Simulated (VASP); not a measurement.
# CsH (F-43m) in VASP: further runs

Aim: see how the results for CsH move with the level of theory and the settings. Levels: PBE, PBEsol. Tasks: single point.

Program: VASP 6.6.1. These are calculated values, not measurements. Logs are shortened: lines on timing, memory, paths and dates and some standing lists are left out, and cuts for length are marked.

### Step 1. The cell of the first run

Symmetry: F-43m, No. 216, cubic system. Conventional cell: a = 6.990 Å, b = 6.990 Å, c = 6.990 Å, α = 90.00°, β = 90.00°, γ = 90.00°. Cs (site symmetry -43m) has 4 H at 3.03 Å within 4.0 Å. Within 4.0 Å of H (site symmetry -43m) lie 4 Cs at 3.03 Å.

### Step 2. Single point, PBE

INCAR

```
SYSTEM = CsH
PREC = Accurate ; ENCUT = 500
EDIFF = 1E-6 ; ISMEAR = 0
SIGMA = 0.01 ; LREAL = .False.
LASPH = .True. ; NELM = 120
ALGO = Normal ; ISIF = 2
LWAVE = .False. ; LCHARG = .False.
GGA = PE ; NBANDS = 12
GGA_COMPAT = .False.
```

KPOINTS

```
Automatic mesh
0
Gamma
  2 2 2
  0 0 0
```

POSCAR

```
CsH
1.0
    0.0000000000      3.4951746506      3.4951746506
    3.4951746506      0.0000000000      3.4951746506
    3.4951746506      3.4951746506      0.0000000000
Cs H
1 1
Direct
    0.0000000000      0.0000000000      0.0000000000
    0.2500000000      0.2500000000      0.2500000000
```

Potentials or basis: VASP PAW PBE potentials, release 64 (Cs_sv, H).

Started as:

```bash
> cat potpaw_PBE.64/Cs_sv/POTCAR potpaw_PBE.64/H/POTCAR > POTCAR
> mpirun -np 1 vasp_std > vasp.out
```

OUTCAR:

```text
SYSTEM = CsH
   PREC = Accurate
   ENCUT = 500
   EDIFF = 1E-6
   ISMEAR = 0
   LREAL = .False.
   LASPH = .True.
   NELM = 120
   ISIF = 2
   GGA = PE

 ion  position               nearest neighbor table
   1  0.000  0.000  0.000-
   2  0.250  0.250  0.250-

  LATTYP: Found a face centered cubic cell.
 ALAT       =     6.9903493012

  Lattice vectors:

 A1 = (   0.0000000000,   3.4951746506,   3.4951746506)
 A2 = (   3.4951746506,   0.0000000000,   3.4951746506)
 A3 = (   3.4951746506,   3.4951746506,   0.0000000000)

Analysis of symmetry for initial positions (statically):
=====================================================================
 Subroutine PRICEL returns:
 Original cell was already a primitive cell.

 Routine SETGRP: Setting up the symmetry group for a
 face centered cubic supercell.

 Subroutine GETGRP returns: Found 24 space group operations
 (whereof 24 operations were pure point group operations)
 out of a pool of 48 trial point group operations.

The static configuration has the point symmetry T_d .

Analysis of symmetry for dynamics (positions and initial velocities):
=====================================================================
 Subroutine PRICEL returns:
 Original cell was already a primitive cell.

 Routine SETGRP: Setting up the symmetry group for a
 face centered cubic supercell.

 Subroutine GETGRP returns: Found 24 space group operations
 (whereof 24 operations were pure point group operations)
 out of a pool of 48 trial point group operations.

The dynamic configuration has the point symmetry T_d .

 Subroutine INISYM returns: Found 24 space group operations
 (whereof 24 operations are pure point group operations),
 and found     1 'primitive' translations

----------------------------------------------------------------------------------------

                                     Primitive cell

  volume of cell :      85.3958

  direct lattice vectors                    reciprocal lattice vectors
     0.000000000  3.495174651  3.495174651    -0.143054368  0.143054368  0.143054368
     3.495174651  0.000000000  3.495174651     0.143054368 -0.143054368  0.143054368
     3.495174651  3.495174651  0.000000000     0.143054368  0.143054368 -0.143054368

  length of vectors
     4.942923394  4.942923394  4.942923394     0.247777433  0.247777433  0.247777433

  position of ions in fractional coordinates (direct lattice)
     0.000000000  0.000000000  0.000000000
[... 66 lines left out ...]
   PSTRESS=    0.0 pullay stress
   NELECT =      10.0000    total number of electrons
   NUPDOWN=      -1.0000    fix difference up-down
   EMIN   =  10.00;   EMAX   =-10.00  energy-range for DOS
   EFERMI =   0.00;   METHOD = LEGACY
   ISMEAR =     0;   SIGMA  =   0.01  broadening in eV -4-tet -1-fermi 0-gaus
   EFERMI_NEDOS =   21; number of points for ismear=-14 and -15
   IALGO  =     38    algorithm
   IMIX   =      4    mixing-type and parameters
     AMIX     =   0.40;   BMIX     =  1.00
     AMIX_MAG =   1.60;   BMIX_MAG =  1.00
  volume/ion in A,a.u.               =      42.70       288.14
  Fermi-wavevector in a.u.,A,eV,Ry     =   0.800933  1.513543  8.728042  0.641493
  Thomas-Fermi vector in A             =   1.908323
   LORBIT       =      0    0 simple, 1 ext, 2 COOP (PROOUT), +10 PAW based schemes
   GGA     = PE    functional components
   LHFCALC =     F    Hartree Fock is set to
   AEXX    =    0.0000 exact exchange contribution
   IVDW    =     0    specifies the selected vdW correction
   LEPSILON=     F    determine dielectric tensor
   LRPA    =     F    only Hartree local field effects (RPA)
 non-spin polarized calculation
 Gauss-broadening in eV      SIGMA  =   0.01
  energy-cutoff  :      500.00
  volume of cell :       85.40
 maximum number of plane-waves:      2200
 NGX is ok and might be reduce to    36
   NGX = 17   NGY = 17   NGZ = 17

 number of electron      10.0000000 magnetization

 number of electron       9.9999998 magnetization

 Free energy of the ion-electron system (eV)
  ---------------------------------------------------
  ext. energy  EPLUGINS =         0.00000000
  ---------------------------------------------------
  free energy    TOTEN  =        -4.52700290 eV

  energy without entropy =       -4.52700290  energy(sigma->0) =       -4.52700290

 E-fermi :  -1.0212     XC(G=0):  -6.0633

 val. band max:       -1.0934804123   @ k =   0.5000   0.5000   0.0000
 cond. band min:       1.8832561908   @ k =   0.5000   0.5000   0.0000
 fundamental gap:      2.9767366030
 Fermi energy:        -1.0211505475

 k-point     1 :       0.0000    0.0000    0.0000
  band No.  band energies     occupation
      1     -22.1457      2.00000
      2      -8.8139      2.00000
      3      -8.8139      2.00000
      4      -8.8139      2.00000
      5      -2.0970      2.00000
      6       3.1616      0.00000
      7       4.0644      0.00000
      8       4.0644      0.00000
      9       4.0644      0.00000
     10       5.6250      0.00000
     11       5.6250      0.00000
     12       9.0191      0.00000
[... 16 lines left out ...]
 k-point     3 :       0.5000    0.5000    0.0000
  band No.  band energies     occupation
      1     -22.1118      2.00000
      2      -9.1985      2.00000
      3      -8.9422      2.00000
      4      -8.9422      2.00000
      5      -1.0935      2.00000
      6       1.8833      0.00000
      7       3.2933      0.00000
      8       6.5931      0.00000
      9       6.5931      0.00000
     10       6.7173      0.00000
     11       7.0029      0.00000
     12       7.0029      0.00000

------------------------ aborting loop because EDIFF is reached ----------------------------------------

  FORCE on cell =-STRESS in cart. coord.  units (eV):
  Direction    XX          YY          ZZ          XY          YZ          ZX
  --------------------------------------------------------------------------------------
  -------------------------------------------------------------------------------------
  Total       -0.3646135     -0.3646135     -0.3646135      0.0000000     -0.0000000      0.0000000
  in kB       -6.8407966     -6.8407966     -6.8407966      0.0000000     -0.0000000      0.0000000
  external PRESSURE =      -6.8407966 kB  Pullay stress =       0.0000000 kB

 VOLUME and BASIS-vectors are now :
 -----------------------------------------------------------------------------
  energy-cutoff  :      500.00
  volume of cell :       85.40
      direct lattice vectors                 reciprocal lattice vectors
     0.000000000  3.495174651  3.495174651    -0.143054368  0.143054368  0.143054368
     3.495174651  0.000000000  3.495174651     0.143054368 -0.143054368  0.143054368
     3.495174651  3.495174651  0.000000000     0.143054368  0.143054368 -0.143054368

 POSITION                                       TOTAL-FORCE (eV/Angst)
 -----------------------------------------------------------------------------------
      0.00000      0.00000      0.00000        -0.000000     -0.000000     -0.000000
      1.74759      1.74759      1.74759         0.000000      0.000000      0.000000
 -----------------------------------------------------------------------------------
    total drift:                                0.000000      0.000000      0.000000

  FREE ENERGIE OF THE ION-ELECTRON SYSTEM (eV)
  ---------------------------------------------------
  free  energy   TOTEN  =        -4.5270029014 eV

  energy  without entropy=       -4.5270029014  energy(sigma->0) =       -4.52700290
```

OSZICAR:

```text
N       E                     dE             d eps       ncg     rms          rms(c)
DAV:   1     0.492741169486E+02    0.49274E+02   -0.36729E+03    72   0.635E+02
DAV:   2    -0.110939829851E+01   -0.50384E+02   -0.46145E+02    92   0.107E+02
DAV:   3    -0.544165241312E+01   -0.43323E+01   -0.43230E+01    84   0.358E+01
DAV:   4    -0.548553155811E+01   -0.43879E-01   -0.43876E-01    84   0.416E+00
DAV:   5    -0.548577201822E+01   -0.24046E-03   -0.24046E-03    88   0.306E-01    0.398E+00
DAV:   6    -0.465717845300E+01    0.82859E+00   -0.95035E-01    76   0.286E+00    0.164E+00
DAV:   7    -0.449022611045E+01    0.16695E+00   -0.98419E-01    72   0.259E+00    0.757E-01
DAV:   8    -0.453198114733E+01   -0.41755E-01   -0.10061E-01    72   0.111E+00    0.396E-01
DAV:   9    -0.452684238112E+01    0.51388E-02   -0.50593E-02    72   0.662E-01    0.892E-02
DAV:  10    -0.452745712127E+01   -0.61474E-03   -0.27779E-03    88   0.199E-01    0.109E-01
DAV:  11    -0.452703172598E+01    0.42540E-03   -0.11743E-03    72   0.109E-01    0.341E-02
DAV:  12    -0.452699998113E+01    0.31745E-04   -0.27865E-04    72   0.501E-02    0.366E-03
DAV:  13    -0.452700227908E+01   -0.22980E-05   -0.52680E-06    80   0.990E-03    0.228E-03
DAV:  14    -0.452700290138E+01   -0.62230E-06   -0.11282E-06    72   0.590E-03
   1 F= -.45270029E+01 E0= -.45270029E+01  d E =-.402592E-25
```

Run time: 5.7 s. Hardware: 1 thread of Intel Xeon 8481C, shared host; peak memory 0.19 GiB.

What came out:

```
Free energy            : -4.5270 eV
Pressure               : -0.7 GPa
Band gap on the k mesh : 2.98 eV
```

Levels at points of the mesh, in eV from the valence-band top:
```
           k point  band 3  band 4  band 5  band 6  band 7  band 8
(0.00, 0.00, 0.00)   -7.72   -7.72   -1.00    4.26    5.16    5.16
(0.50, 0.00, 0.00)   -7.77   -7.77   -0.25    3.70    5.10    5.10
(0.50, 0.50, 0.00)   -7.85   -7.85    0.00    2.98    4.39    7.69
```

Caveat: the k points lie up to 0.78 Å⁻¹ apart; the structure was generated, so it needn't be the stable form of CsH; spin-orbit coupling is left out, which moves the levels of the heavy elements. A k mesh can miss the band edges.

(Part 1 of 2 ends here.)
